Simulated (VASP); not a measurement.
# NbH2 (Fm-3m) in VASP: elastic constants with PBEsol

Aim: the elastic constants of NbH2 with PBEsol.

All numbers are computed with VASP 6.6.1; they aren't measurements. Logs are shortened: lines on timing, memory, paths and dates and some standing lists are left out, and cuts for length are marked.

### Step 1. The cell of the first run

Symmetry: Fm-3m, No. 225, cubic system. Conventional cell: a = 4.448 Å, b = 4.448 Å, c = 4.448 Å, α = 90.00°, β = 90.00°, γ = 90.00°. Nb (site symmetry m-3m) has 8 H at 1.93 Å within 2.6 Å. H (site symmetry -43m) has 4 Nb at 1.93 Å and 6 H at 2.22 Å within 2.6 Å.

### Step 2. Elastic constants, PBEsol

INCAR

```
  PREC = Accurate
  ENCUT = 600
  EDIFF = 1E-8
  ISMEAR = -1
  SIGMA = 0.05
  LREAL = False
  LASPH = True
  NELM = 80
  ALGO = Normal
  ISIF = 3
  LWAVE = False
  LCHARG = True
  GGA = PS
  NBANDS = 14
  IBRION = 6
  NFREE = 2
  POTIM = 0.015
  NSW = 1
```

KPOINTS

```
Automatic mesh
0
Gamma
  16 16 16
```

POSCAR

```
NbH2
1.0
    0.0000000000      2.2238216865      2.2238216865
    2.2238216865      0.0000000000      2.2238216865
    2.2238216865      2.2238216865      0.0000000000
Nb H
1 2
Direct
    0.0000000000      0.0000000000      0.0000000000
    0.2500000000      0.2500000000      0.2500000000
    0.7500000000      0.7500000000      0.7500000000
```

Potentials or basis: VASP PAW PBE potentials, release 64 (Nb_sv, H).

The run is started by

```sh
$ cat potpaw_PBE.64/Nb_sv/POTCAR potpaw_PBE.64/H/POTCAR > POTCAR
$ mpirun -np 1 vasp_std > vasp.out
```

OUTCAR:

```text
PREC = Accurate
   ENCUT = 600
   EDIFF = 1E-8
   ISMEAR = -1
   LREAL = False
   LASPH = True
   NELM = 80
   ISIF = 3
   GGA = PS
   IBRION = 6
   NFREE = 2
   POTIM = 0.015
   NSW = 1

 ion  position               nearest neighbor table
   1  0.000  0.000  0.000-   3 1.93   3 1.93   3 1.93   2 1.93   3 1.93   2 1.93   2 1.93   2 1.93

   2  0.250  0.250  0.250-   1 1.93   1 1.93   1 1.93   1 1.93
   3  0.750  0.750  0.750-   1 1.93   1 1.93   1 1.93   1 1.93

  LATTYP: Found a face centered cubic cell.
 ALAT       =     4.4476433730

  Lattice vectors:

 A1 = (   0.0000000000,   2.2238216865,   2.2238216865)
 A2 = (   2.2238216865,   0.0000000000,   2.2238216865)
 A3 = (   2.2238216865,   2.2238216865,   0.0000000000)

Analysis of symmetry for initial positions (statically):
=====================================================================
 Subroutine PRICEL returns:
 Original cell was already a primitive cell.

 Routine SETGRP: Setting up the symmetry group for a
 face centered cubic supercell.

 Subroutine GETGRP returns: Found 48 space group operations
 (whereof 48 operations were pure point group operations)
 out of a pool of 48 trial point group operations.

The static configuration has the point symmetry O_h .

Analysis of symmetry for dynamics (positions and initial velocities):
=====================================================================
 Subroutine PRICEL returns:
 Original cell was already a primitive cell.

 Routine SETGRP: Setting up the symmetry group for a
 face centered cubic supercell.

 Subroutine GETGRP returns: Found 48 space group operations
 (whereof 48 operations were pure point group operations)
 out of a pool of 48 trial point group operations.

The dynamic configuration has the point symmetry O_h .

 Subroutine INISYM returns: Found 48 space group operations
 (whereof 48 operations are pure point group operations),
 and found     1 'primitive' translations

----------------------------------------------------------------------------------------

                                     Primitive cell

  volume of cell :      21.9953

  direct lattice vectors                    reciprocal lattice vectors
     0.000000000  2.223821687  2.223821687    -0.224838171  0.224838171  0.224838171
     2.223821687  0.000000000  2.223821687     0.224838171 -0.224838171  0.224838171
     2.223821687  2.223821687  0.000000000     0.224838171  0.224838171 -0.224838171

  length of vectors
     3.144958789  3.144958789  3.144958789     0.389431135  0.389431135  0.389431135

  position of ions in fractional coordinates (direct lattice)
     0.000000000  0.000000000  0.000000000
     0.250000000  0.250000000  0.250000000
     0.750000000  0.750000000  0.750000000

  ion indices of the primitive-cell ions
   primitive index   ion index
                 1           1
                 2           2
                 3           3

----------------------------------------------------------------------------------------

 KPOINTS: Automatic mesh

Automatic generation of k-mesh.
 Grid dimensions read from file:
 generate k-points for:   16   16   16

 Generating k-lattice:

  Cartesian coordinates                     Fractional coordinates (reciprocal lattice)
    -0.014052386  0.014052386  0.014052386     0.062500000  0.000000000  0.000000000
[... 113 lines left out ...]
  Direction    XX          YY          ZZ          XY          YZ          ZX
  --------------------------------------------------------------------------------------
  -------------------------------------------------------------------------------------
  Total        1.3119801      1.3119801      1.3119801      0.0000000      0.0000000      0.0000000
  in kB       95.5670024     95.5670024     95.5670024      0.0000000      0.0000000      0.0000000
  external PRESSURE =      95.5670024 kB  Pullay stress =       0.0000000 kB
[... 92 lines left out ...]
  FREE ENERGIE OF THE ION-ELECTRON SYSTEM (eV)
  ---------------------------------------------------
  free  energy   TOTEN  =       -18.4518192155 eV

  energy  without entropy=      -18.4449742320  energy(sigma->0) =      -18.44839672

[... ionic steps 4 to 14 ...]

--------------------------------------- Ionic step       15  -------------------------------------------

 number of electron      15.0000001 magnetization

------------------------ aborting loop because EDIFF is reached ----------------------------------------
[... 69 lines left out ...]
--------------------------------------- Ionic step       17  -------------------------------------------

 number of electron      15.0000001 magnetization

 Free energy of the ion-electron system (eV)
  ---------------------------------------------------
  ext. energy  EPLUGINS =         0.00000000
  ---------------------------------------------------
  free energy    TOTEN  =       -18.47606353 eV

  energy without entropy =      -18.46912716  energy(sigma->0) =      -18.47259535

 E-fermi :  10.8388     XC(G=0): -12.5436

 val. band max:       10.8316154370   @ k =   0.2500   0.1875   0.0625
 cond. band min:      10.8422663895   @ k =   0.2500   0.0625   0.5000
 fundamental gap:      0.0106509525
 Fermi energy:        10.8387614252

 k-point     1 :       0.0000    0.0000    0.0000
  band No.  band energies     occupation
      1     -44.3982      2.00000
      2     -20.1265      2.00000
      3     -20.1245      2.00000
      4     -20.1225      2.00000
      5      -0.2735      2.00000
      6       9.3176      2.00000
      7       9.3282      2.00000
      8       9.3379      2.00000
      9       9.6569      2.00000
     10      12.2404      0.00000
     11      12.2405      0.00000
     12      23.5866      0.00000
     13      24.4566      0.00000
     14      24.4892      0.00000
[... 377 lines left out ...]
      1     -44.3863      2.00000
      2     -20.2130      2.00000
      3     -20.1481      2.00000
      4     -20.1303      2.00000
      5       0.0376      2.00000
      6       7.4187      2.00000
      7       9.4821      2.00000
      8       9.5108      2.00000
      9      11.9269      0.00000
     10      11.9763      0.00000
     11      12.2321      0.00000
     12      21.6366      0.00000
     13      24.7254      0.00000
     14      25.2643      0.00000

 [... further k-points ...]
[... 5 lines left out ...]
  --------------------------------------------------------------------------------------
  -------------------------------------------------------------------------------------
  Total        1.3119330      1.3139489      1.3139489      0.0000000      0.0926949      0.0000000
  in kB       95.5635654     95.7104137     95.7104137      0.0000000      6.7520630      0.0000000
  external PRESSURE =      95.6614643 kB  Pullay stress =       0.0000000 kB
[... 18 lines left out ...]
  FREE ENERGIE OF THE ION-ELECTRON SYSTEM (eV)
  ---------------------------------------------------
  free  energy   TOTEN  =       -18.4760635300 eV

  energy  without entropy=      -18.4691271631  energy(sigma->0) =      -18.47259535

 INTERNAL STRAIN TENSORS FROM STRAINED CELLS
 ============================================

 INTERNAL STRAIN TENSOR FOR ION    1 for displacements in x,y,z  (eV/Angst):
          X           Y           Z          XY          YZ          ZX
  --------------------------------------------------------------------------------
  x    -0.00000     0.00000    -0.00000     0.00000     0.00000     0.00000
  y    -0.00000    -0.00000     0.00000    -0.00000     0.00000    -0.00000
  z     0.00000    -0.00000    -0.00000     0.00000     0.00000     0.00000

 INTERNAL STRAIN TENSORS FROM DISPLACED ATOMS
 ============================================

 INTERNAL STRAIN TENSOR FOR ION    1 for displacements in x,y,z  (eV/Angst):
          X           Y           Z          XY          YZ          ZX
  --------------------------------------------------------------------------------
  x     0.00000     0.00000     0.00000     0.00000     0.00000     0.00000
  y     0.00000     0.00000     0.00000     0.00000     0.00000     0.00000
  z     0.00000     0.00000     0.00000     0.00000     0.00000     0.00000

 INTERNAL STRAIN TENSOR FOR ION    3 for displacements in x,y,z  (eV/Angst):
          X           Y           Z          XY          YZ          ZX
  --------------------------------------------------------------------------------
  x     0.00000     0.00000     0.00000     0.00000     6.17077     0.00000
  y    -0.00000     0.00000    -0.00000     0.00000     0.00000     6.17077
  z    -0.00000    -0.00000     0.00000     6.17077     0.00000     0.00000

 Eigenvectors and eigenvalues of the dynamical matrix
 ----------------------------------------------------

   1 f  =   41.227023 THz   259.037026 2PiTHz 1375.185468 cm-1   170.501191 meV
             X         Y         Z           dx          dy          dz
      0.000000  0.000000  0.000000    -0.000000   -0.000000    0.000000
      1.111911  1.111911  1.111911    -0.000000   -0.000000   -0.707107
      3.335733  3.335733  3.335733     0.000000    0.000000    0.707107
[... 43 lines left out ...]
   9 f/i=    0.003350 THz     0.021046 2PiTHz    0.111729 cm-1     0.013853 meV
             X         Y         Z           dx          dy          dz
      0.000000  0.000000  0.000000     0.874402    0.462950    0.000134
      1.111911  1.111911  1.111911     0.090774    0.048060    0.000014
      3.335733  3.335733  3.335733     0.090774    0.048060    0.000014

--------------------------------------------------------------------------------------------------------

 ELASTIC MODULI CONTR FROM IONIC RELAXATION (kBar)
 Direction    XX          YY          ZZ          XY          YZ          ZX
 --------------------------------------------------------------------------------
 XX          -0.0000     -0.0000     -0.0000      0.0000     -0.0000      0.0000
 YY          -0.0000     -0.0000     -0.0000      0.0000     -0.0000     -0.0000
 ZZ          -0.0000     -0.0000     -0.0000     -0.0000     -0.0000      0.0000
 XY           0.0000      0.0000     -0.0000   -797.6773      0.0000      0.0000
 YZ          -0.0000     -0.0000     -0.0000      0.0000   -797.6773     -0.0000
 ZX           0.0000     -0.0000      0.0000      0.0000     -0.0000   -797.6773
 --------------------------------------------------------------------------------

 TOTAL ELASTIC MODULI (kBar)
 Direction    XX          YY          ZZ          XY          YZ          ZX
 --------------------------------------------------------------------------------
 XX        3243.6848   1695.0757   1695.0757      0.0000      0.0000     -0.0000
 YY        1695.0757   3243.6848   1695.0757      0.0000      0.0000     -0.0000
 ZZ        1695.0757   1695.0757   3243.6848     -0.0000     -0.0000      0.0000
 XY           0.0000      0.0000     -0.0000    994.6724      0.0000      0.0000
 YZ           0.0000      0.0000     -0.0000      0.0000    994.6724     -0.0000
 ZX          -0.0000     -0.0000      0.0000      0.0000     -0.0000    994.6724
 --------------------------------------------------------------------------------
```

It took 81 min on 1 thread of Intel Xeon 8259CL, shared host; peak memory 0.76 GiB.

Results:

| Quantity | Value |
| --- | --- |
| Elastic constants C11, C12, C44 | 334, 179, 99 GPa |
| Voigt bulk modulus | 231 GPa |
| Highest phonon frequency at Γ | 1375 cm⁻¹ |

Phonon frequencies in cm⁻¹ (negative: imaginary):
```tsv
q point	frequencies
(0.000, 0.000, 0.000)	0 0 0 1196 1196 1196 1375 1375 1375
```

Elastic tensor in Voigt notation (GPa, in the Cartesian axes of the cell as first typed):
```
334 179 179   0   0   0
179 334 179   0   0   0
179 179 334   0   0   0
  0   0   0  99   0   0
  0   0   0   0  99   0
  0   0   0   0   0  99
```

Clamped-ion elastic tensor (GPa):
```
334 179 179   0   0   0
179 334 179   0   0   0
179 179 334   0   0   0
  0   0   0 179   0   0
  0   0   0   0 179   0
  0   0   0   0   0 179
```

On the elastic constants: the cell is under a pressure of 9.6 GPa, the mean of the first three numbers on OUTCAR's first "in kB" line. VASP's IBRION = 6 tables leave the pressure out of the nine constants of the upper-left block (C11, C12, …, C33). This is a convention, and it matters only for a stressed cell: the moduli and the test of stability need the slopes of stress against strain, which include it. So 9.6 GPa was added to those nine, and the others, such as C44, are unchanged. That makes C11 334 GPa in place of 324, and the Voigt bulk modulus 231 GPa in place of 221. The table in the OUTCAR excerpt is as VASP printed it.

Caveat: the cell is under stress, which shifts elastic constants; the PAW data sets were made with another functional, which shifts forces and pressure a little.
